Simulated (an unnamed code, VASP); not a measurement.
**InSe in VASP and in the unnamed code**

```
In Se
1.0
     5.94673   -2.06971    0.01645
     5.94673    2.06971    0.01645
    -1.60893    0.00000    4.19439
In Se
2 2
Direct
  0.88485 0.88485 0.01931
  0.11515 0.11515 0.98069
  0.65275 0.65275 0.63328
  0.34725 0.34725 0.36672
```

Alike in both runs: functional PBE; dispersion D3(BJ); k mesh 6 × 6 × 6; occupations gaussian, width 0.02 eV; no spin polarisation.

The unnamed code relaxed the structure, and its values are those at the end. VASP's run is a single point on that final structure, the one shown.

|  | VASP | unnamed code |
| --- | --- | --- |
| version | VASP 6.6.1 | unnamed code |
| potentials or method | VASP PAW PBE potentials, release 64 (In_d, Se) | scalar-relativistic, plane waves, PAW |
| plane-wave cutoff (eV) | 520 | 420 |
| valence electrons in the cell | 38 | 58 |

The unnamed code gave:

| Quantity | Value |
| --- | --- |
| gap on the k mesh at the Fermi level (eV) | 0.70 |
| least direct gap on the mesh (eV) | 1.08 |
| pressure (GPa) | 0.0 |
| rms of the force components (eV/Å) | 0.003 |

Problem. What did VASP give for the same quantities?

Solution. gap on the k mesh at the Fermi level (eV): 0.69; least direct gap on the mesh (eV): 1.07; pressure (GPa): 0.1; rms of the force components (eV/Å): 0.007.

VASP's potentials hold 38 valence electrons a cell and the unnamed code's 58, so a difference there can come from the potentials and not from the codes.

Cost of the runs:

- unnamed code: 38 s of wall time on 2 threads of an Arm Neoverse V1, started by `dft run input.yaml --threads 2 --pin off --max-ram 5120MiB --backend cpu --events-out ev --progress --plain --runs-dir out`.

Each time is that of a single run on a shared host, so it is rough. The unnamed code's time covers its whole relaxation, of 4 steps. The unnamed code was a development build.
